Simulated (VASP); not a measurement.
# TePb (P6_3mc) in VASP: notebook

TePb is run at these levels: PBE; tasks: single point.

Program: VASP 6.6.1. These are calculated values, not measurements. Logs are shortened: lines on timing, memory, paths and dates and some standing lists are left out, and cuts for length are marked.

## (1) The cell of the first run

The structure is hexagonal, space group P6_3mc (No. 186). The conventional cell has a = 5.417 Å, b = 5.417 Å, c = 6.485 Å, α = 90.00°, β = 90.00°, γ = 120.00°. Pb (site symmetry 3m) has 5 Te at 3.13 to 3.25 Å within 4.1 Å. Within 4.1 Å of Te (site symmetry 3m) lie 5 Pb at 3.13 to 3.25 Å.

## (2) Single point, PBE (41.20 Å³/atom)

Input file INCAR:

```
PREC = Accurate
ENCUT = 520
EDIFF = 1E-6
ISMEAR = 0
SIGMA = 0.01
LREAL = False
LASPH = True
NELM = 80
ALGO = Normal
ISIF = 2
LWAVE = False
LCHARG = False
GGA = PE
NBANDS = 28
```

Input file KPOINTS:

```
Automatic mesh
0
Gamma
  6 6 4
```

Input file POSCAR:

```
TePb
1.0
    5.4171419496      0.0000000000      0.0000000000
   -2.7085709748      4.6913825442      0.0000000000
    0.0000000000      0.0000000000      6.4853742818
Pb Te
2 2
Direct
    0.3333333333      0.6666666667     -0.0620514360
    0.6666666667      0.3333333333      0.4379485640
    0.3333333333      0.6666666667      0.4370514360
    0.6666666667      0.3333333333      0.9370514360
```

Potentials or basis: VASP PAW PBE potentials, release 64 (Pb_d, Te).

Command:

```
> cat potpaw_PBE.64/Pb_d/POTCAR potpaw_PBE.64/Te/POTCAR > POTCAR
> mpirun -np 1 vasp_std > vasp.out
```

OUTCAR:

```text
PREC = Accurate
   ENCUT = 520
   EDIFF = 1E-6
   ISMEAR = 0
   LREAL = False
   LASPH = True
   NELM = 80
   ISIF = 2
   GGA = PE

 ion  position               nearest neighbor table
   1  0.333  0.667  0.938-   4 3.13   4 3.13   4 3.13   3 3.24   3 3.25
   2  0.667  0.333  0.438-   3 3.13   3 3.13   3 3.13   4 3.24   4 3.25
   3  0.333  0.667  0.437-   2 3.13   2 3.13   2 3.13   1 3.24   1 3.25
   4  0.667  0.333  0.937-   1 3.13   1 3.13   1 3.13   2 3.24   2 3.25

  LATTYP: Found a hexagonal cell.
 ALAT       =     5.4171419496
 C/A-ratio  =     1.1971948201

  Lattice vectors:

 A1 = (   5.4171419496,   0.0000000000,   0.0000000000)
 A2 = (  -2.7085709748,   4.6913825442,   0.0000000000)
 A3 = (   0.0000000000,   0.0000000000,   6.4853742818)

Analysis of symmetry for initial positions (statically):
=====================================================================
 Subroutine PRICEL returns:
 Original cell was already a primitive cell.

 Routine SETGRP: Setting up the symmetry group for a
 hexagonal supercell.

 Subroutine GETGRP returns: Found 12 space group operations
 (whereof  6 operations were pure point group operations)
 out of a pool of 24 trial point group operations.

The static configuration has the point symmetry C_3v.
 The point group associated with its full space group is C_6v.

Analysis of symmetry for dynamics (positions and initial velocities):
=====================================================================
 Subroutine PRICEL returns:
 Original cell was already a primitive cell.

 Routine SETGRP: Setting up the symmetry group for a
 hexagonal supercell.

 Subroutine GETGRP returns: Found 12 space group operations
 (whereof  6 operations were pure point group operations)
 out of a pool of 24 trial point group operations.

The dynamic configuration has the point symmetry C_3v.
 The point group associated with its full space group is C_6v.

 Subroutine INISYM returns: Found 12 space group operations
 (whereof  6 operations are pure point group operations),
 and found     1 'primitive' translations

----------------------------------------------------------------------------------------

                                     Primitive cell

  volume of cell :     164.8186

  direct lattice vectors                    reciprocal lattice vectors
     5.417141950  0.000000000  0.000000000     0.184599187  0.106578390  0.000000000
    -2.708570975  4.691382544  0.000000000     0.000000000  0.213156781  0.000000000
     0.000000000  0.000000000  6.485374282     0.000000000  0.000000000  0.154193105

  length of vectors
     5.417141950  5.417141950  6.485374282     0.213156781  0.213156781  0.154193105

  position of ions in fractional coordinates (direct lattice)
     0.333333333  0.666666667  0.937948564
     0.666666667  0.333333333  0.437948564
     0.333333333  0.666666667  0.437051436
     0.666666667  0.333333333  0.937051436

  ion indices of the primitive-cell ions
   primitive index   ion index
                 1           1
                 2           2
                 3           3
                 4           4

----------------------------------------------------------------------------------------

 KPOINTS: Automatic mesh

Automatic generation of k-mesh.
 Grid dimensions read from file:
 generate k-points for:    6    6    4

 Generating k-lattice:

  Cartesian coordinates                     Fractional coordinates (reciprocal lattice)
     0.030766531  0.017763065  0.000000000     0.166666667  0.000000000  0.000000000
     0.000000000  0.035526130  0.000000000     0.000000000  0.166666667  0.000000000
     0.000000000  0.000000000  0.038548276     0.000000000  0.000000000  0.250000000

  Length of vectors
     0.035526130  0.035526130  0.038548276

  Shift w.r.t. Gamma in fractional coordinates (k-lattice)
     0.000000000  0.000000000  0.000000000

 Subroutine IBZKPT returns following result:
 ===========================================

 Found     21 irreducible k-points:

 Following reciprocal coordinates:
            Coordinates               Weight
  0.000000  0.000000  0.000000      1.000000
  0.166667  0.000000  0.000000      6.000000
  0.333333  0.000000  0.000000      6.000000
  0.500000  0.000000  0.000000      3.000000
  0.166667  0.166667  0.000000      6.000000
  0.333333  0.166667  0.000000     12.000000
[... 13 lines left out ...]
  0.333333  0.166667  0.500000     12.000000
  0.333333  0.333333  0.500000      2.000000
   k-points           NKPTS =     21   k-points in BZ     NKDIM =     21   number of bands    NBANDS=     28
   number of dos      NEDOS =    301   number of ions     NIONS =      4
   total plane-waves  NPLWV =  76800
   dimension x,y,z NGX =    40 NGY =   40 NGZ =   48
   dimension x,y,z NGXF=    80 NGYF=   80 NGZF=   96
   ions per type =               2   2
   NGX,Y,Z   is equivalent  to a cutoff of  12.28, 12.28, 12.30 a.u.
   NGXF,Y,Z  is equivalent  to a cutoff of  24.55, 24.55, 24.61 a.u.
 SYSTEM =  unknown system
   PREC   = accura    normal or accurate (medium, high low for compatibility)
   ISTART =      0    job   : 0-new  1-cont  2-samecut
   ICHARG =      2    charge: 1-file 2-atom 10-const
   ISPIN  =      1    spin polarized calculation?
   LNONCOLLINEAR =      F non collinear calculations
   LSORBIT =      F    spin-orbit coupling
   LASPH  =      T    aspherical Exc in radial PAW
   ENCUT  =  520.0 eV  38.22 Ry    6.18 a.u.  10.07 10.07 12.06*2*pi/ulx,y,z
   NELM   =     80;   NELMIN=  2; NELMDL= -5     # of ELM steps
   EDIFF  = 0.1E-05   stopping-criterion for ELM
   LREAL  =      F    real-space projection
   EDIFFG = 0.1E-04   stopping-criterion for IOM
   NSW    =      0    number of steps for IOM
   IBRION =     -1    ionic relax: 0-MD 1-quasi-New 2-CG
   NFREE  =      0    steps in history (QN), initial steepest desc. (CG)
   ISIF   =      2    stress and relaxation
   ISYM   =      2    0-nonsym 1-usesym 2-fastsym
   POTIM  = 0.5000    time-step for ionic-motion
   TEBEG  =    0.0;   TEEND  =   0.0 temperature during run
   PSTRESS=    0.0 pullay stress
   NELECT =      40.0000    total number of electrons
   NUPDOWN=      -1.0000    fix difference up-down
   EMIN   =  10.00;   EMAX   =-10.00  energy-range for DOS
   EFERMI =   0.00;   METHOD = LEGACY
   ISMEAR =     0;   SIGMA  =   0.01  broadening in eV -4-tet -1-fermi 0-gaus
   EFERMI_NEDOS =   21; number of points for ismear=-14 and -15
   IALGO  =     38    algorithm
   IMIX   =      4    mixing-type and parameters
     AMIX     =   0.40;   BMIX     =  1.00
     AMIX_MAG =   1.60;   BMIX_MAG =  1.00
  volume/ion in A,a.u.               =      41.20       278.06
  Fermi-wavevector in a.u.,A,eV,Ry     =   1.021158  1.929708 14.187651  1.042763
  Thomas-Fermi vector in A             =   2.154767
   LORBIT       =      0    0 simple, 1 ext, 2 COOP (PROOUT), +10 PAW based schemes
   GGA     = PE    functional components
   LHFCALC =     F    Hartree Fock is set to
   AEXX    =    0.0000 exact exchange contribution
   IVDW    =     0    specifies the selected vdW correction
   LEPSILON=     F    determine dielectric tensor
   LRPA    =     F    only Hartree local field effects (RPA)
 non-spin polarized calculation
 Gauss-broadening in eV      SIGMA  =   0.01
  energy-cutoff  :      520.00
  volume of cell :      164.82
 maximum number of plane-waves:      4476
   NGX = 21   NGY = 21   NGZ = 25

 number of electron      40.0000009 magnetization

 Free energy of the ion-electron system (eV)
  ---------------------------------------------------
  ext. energy  EPLUGINS =         0.00000000
  ---------------------------------------------------
  free energy    TOTEN  =       -14.62928153 eV

  energy without entropy =      -14.62928153  energy(sigma->0) =      -14.62928153

 E-fermi :   4.0509     XC(G=0):  -8.1250

 val. band max:        3.9878693205   @ k =   0.3333   0.3333   0.5000
 cond. band min:       5.0516787524   @ k =   0.3333   0.3333   0.5000
 fundamental gap:      1.0638094320
 Fermi energy:         4.0508869624

 k-point     1 :       0.0000    0.0000    0.0000
  band No.  band energies     occupation
      1     -12.9242      2.00000
      2     -12.8827      2.00000
      3     -12.8827      2.00000
      4     -12.8819      2.00000
      5     -12.8819      2.00000
      6     -12.8691      2.00000
[... 20 lines left out ...]
     27       9.3943      0.00000
     28       9.3943      0.00000

 k-point     2 :       0.1667    0.0000    0.0000
  band No.  band energies     occupation
      1     -12.9235      2.00000
      2     -12.8862      2.00000
      3     -12.8823      2.00000
      4     -12.8799      2.00000
      5     -12.8792      2.00000
      6     -12.8680      2.00000
[... 20 lines left out ...]
     27       9.1160      0.00000
     28       9.3666      0.00000

 k-point     3 :       0.3333    0.0000    0.0000
  band No.  band energies     occupation
      1     -12.9215      2.00000
      2     -12.8941      2.00000
      3     -12.8801      2.00000
      4     -12.8749      2.00000
      5     -12.8742      2.00000
      6     -12.8690      2.00000
[... 20 lines left out ...]
     27       9.0186      0.00000
     28       9.8400      0.00000

 k-point     4 :       0.5000    0.0000    0.0000
  band No.  band energies     occupation
      1     -12.9197      2.00000
      2     -12.8985      2.00000
      3     -12.8789      2.00000
      4     -12.8729      2.00000
      5     -12.8702      2.00000
      6     -12.8698      2.00000
[... 20 lines left out ...]
     27       9.2608      0.00000
     28       9.2832      0.00000

 k-point     5 :       0.1667    0.1667    0.0000
  band No.  band energies     occupation
      1     -12.9218      2.00000
      2     -12.8927      2.00000
      3     -12.8803      2.00000
      4     -12.8766      2.00000
      5     -12.8752      2.00000
      6     -12.8690      2.00000
[... 20 lines left out ...]
     27       9.7220      0.00000
     28      10.0226      0.00000

 k-point     6 :       0.3333    0.1667    0.0000
  band No.  band energies     occupation
      1     -12.9179      2.00000
      2     -12.9005      2.00000
      3     -12.8796      2.00000
      4     -12.8725      2.00000
      5     -12.8707      2.00000
      6     -12.8706      2.00000
[... 370 lines left out ...]
      5     -12.8780      2.00000
      6     -12.8780      2.00000
[... 20 lines left out ...]
     27       9.9000      0.00000
     28       9.9000      0.00000

 k-point    19 :       0.1667    0.1667    0.5000
  band No.  band energies     occupation
      1     -12.8936      2.00000
      2     -12.8936      2.00000
      3     -12.8819      2.00000
      4     -12.8819      2.00000
      5     -12.8809      2.00000
      6     -12.8809      2.00000
[... 20 lines left out ...]
     27      10.5209      0.00000
     28      10.5209      0.00000

 k-point    20 :       0.3333    0.1667    0.5000
  band No.  band energies     occupation
      1     -12.8925      2.00000
      2     -12.8925      2.00000
      3     -12.8823      2.00000
      4     -12.8823      2.00000
      5     -12.8779      2.00000
      6     -12.8779      2.00000
[... 20 lines left out ...]
     27       9.7089      0.00000
     28       9.7089      0.00000

 k-point    21 :       0.3333    0.3333    0.5000
  band No.  band energies     occupation
      1     -12.8908      2.00000
      2     -12.8908      2.00000
      3     -12.8839      2.00000
      4     -12.8839      2.00000
      5     -12.8767      2.00000
      6     -12.8767      2.00000
[... 20 lines left out ...]
     27       9.5224      0.00000
     28       9.5224      0.00000

------------------------ aborting loop because EDIFF is reached ----------------------------------------

  FORCE on cell =-STRESS in cart. coord.  units (eV):
  Direction    XX          YY          ZZ          XY          YZ          ZX
  --------------------------------------------------------------------------------------
  -------------------------------------------------------------------------------------
  Total        2.0576469      2.0576469      2.1666162      0.0000000      0.0000000      0.0000000
  in kB       20.0020874     20.0020874     21.0613628      0.0000000      0.0000000      0.0000000
  external PRESSURE =      20.3551792 kB  Pullay stress =       0.0000000 kB

 VOLUME and BASIS-vectors are now :
 -----------------------------------------------------------------------------
  energy-cutoff  :      520.00
  volume of cell :      164.82
      direct lattice vectors                 reciprocal lattice vectors
     5.417141950  0.000000000  0.000000000     0.184599187  0.106578390  0.000000000
    -2.708570975  4.691382544  0.000000000     0.000000000  0.213156781  0.000000000
     0.000000000  0.000000000  6.485374282     0.000000000  0.000000000  0.154193105

 POSITION                                       TOTAL-FORCE (eV/Angst)
 -----------------------------------------------------------------------------------
     -0.00000      3.12759      6.08295        -0.000000      0.000000     -0.004289
      2.70857      1.56379      2.84026         0.000000      0.000000     -0.004289
     -0.00000      3.12759      2.83444        -0.000000      0.000000      0.004289
      2.70857      1.56379      6.07713         0.000000     -0.000000      0.004289
 -----------------------------------------------------------------------------------
    total drift:                               -0.000000      0.000000     -0.000065

  FREE ENERGIE OF THE ION-ELECTRON SYSTEM (eV)
  ---------------------------------------------------
  free  energy   TOTEN  =       -14.6292815275 eV

  energy  without entropy=      -14.6292815275  energy(sigma->0) =      -14.62928153
```

Wall time 49 s (1 thread of Intel Xeon Platinum 8488C (Sapphire Rapids), shared host); peak memory 0.3 GiB.

What came out:

* Free energy: -14.6293 eV
* Pressure: 2.0 GPa
* Largest force: 0.004 eV/Å
* Band gap on the k mesh: 1.06 eV

Forces in eV/Å, atoms in the order of the input:
```
Pb   0.000  0.000 -0.004
Pb   0.000  0.000 -0.004
Te   0.000  0.000  0.004
Te   0.000  0.000  0.004
```

Stress tensor (GPa, compression positive):
```
2.00 0.00 0.00
0.00 2.00 0.00
0.00 0.00 2.11
```

Caveat: the structure was generated, so it needn't be the stable form of TePb; spin-orbit coupling is left out, which moves the levels of the heavy elements. A k mesh can miss the band edges.

## (3) Single point, PBE (42.52 Å³/atom)

This run uses another cell than the first one, of 42.52 Å³/atom.

Input file INCAR:

```
SYSTEM = TePb
PREC = Accurate
ENCUT = 520
EDIFF = 1E-7
ISMEAR = 0
SIGMA = 0.01
LREAL = .FALSE.
LASPH = .TRUE.
NELM = 100
ALGO = Normal
ISIF = 2
LWAVE = .FALSE.
LCHARG = .TRUE.
GGA = PE
LELF = .TRUE.
LVHAR = .TRUE.
NBANDS = 28
```

Input file KPOINTS:

```
regular mesh
0
G
  6 6 4
  0 0 0
```

Input file POSCAR:

```
TePb
1.0
    5.4741686871      0.0000000000      0.0000000000
   -2.7370843436      4.7407691477      0.0000000000
    0.0000000000      0.0000000000      6.5536463966
Pb Te
2 2
Direct
    0.3333333333      0.6666666667     -0.0620514360
    0.6666666667      0.3333333333      0.4379485640
    0.3333333333      0.6666666667      0.4370514360
    0.6666666667      0.3333333333      0.9370514360
```

Potentials or basis: VASP PAW PBE potentials, release 64 (Pb_d, Te).

Command:

```
> cat potpaw_PBE.64/Pb_d/POTCAR potpaw_PBE.64/Te/POTCAR > POTCAR
> mpirun -np 1 vasp_std > vasp.out
```

It took 75 s on 1 thread of Intel Xeon Platinum 8488C (Sapphire Rapids), shared host; peak memory 0.33 GiB.

The run converged. Its results:

```yaml
Free_energy: -14.6783 eV
Pressure: 0.9 GPa
Band_gap_on_the_k_mesh: 1.11 eV
```

Forces in eV/Å, atoms in the order of the input:
```
Pb   0.000  0.000 -0.002
Pb   0.000  0.000 -0.002
Te   0.000  0.000  0.002
Te   0.000  0.000  0.002
```

Levels at points of the mesh, in eV from the valence-band top:
| k point | band 17 | band 18 | band 19 | band 20 | band 21 | band 22 | band 23 | band 24 |
| --- | --- | --- | --- | --- | --- | --- | --- | --- |
| (0.00, 0.00, 0.00) | -2.71 | -1.41 | -1.40 | -1.40 | 1.29 | 1.29 | 2.88 | 2.88 |
| (0.50, 0.00, 0.00) | -2.50 | -1.97 | -1.82 | -0.42 | 2.35 | 3.46 | 3.50 | 4.04 |
| (0.00, 0.00, 0.50) | -2.10 | -2.10 | -1.21 | -1.21 | 1.79 | 1.79 | 1.79 | 1.79 |
| (0.50, 0.00, 0.50) | -1.42 | -1.42 | -0.62 | -0.62 | 1.25 | 1.25 | 2.74 | 2.74 |

Caveat: the structure was generated, so it needn't be the stable form of TePb; spin-orbit coupling is left out, which moves the levels of the heavy elements.

(Continued in part 2 of 2.)
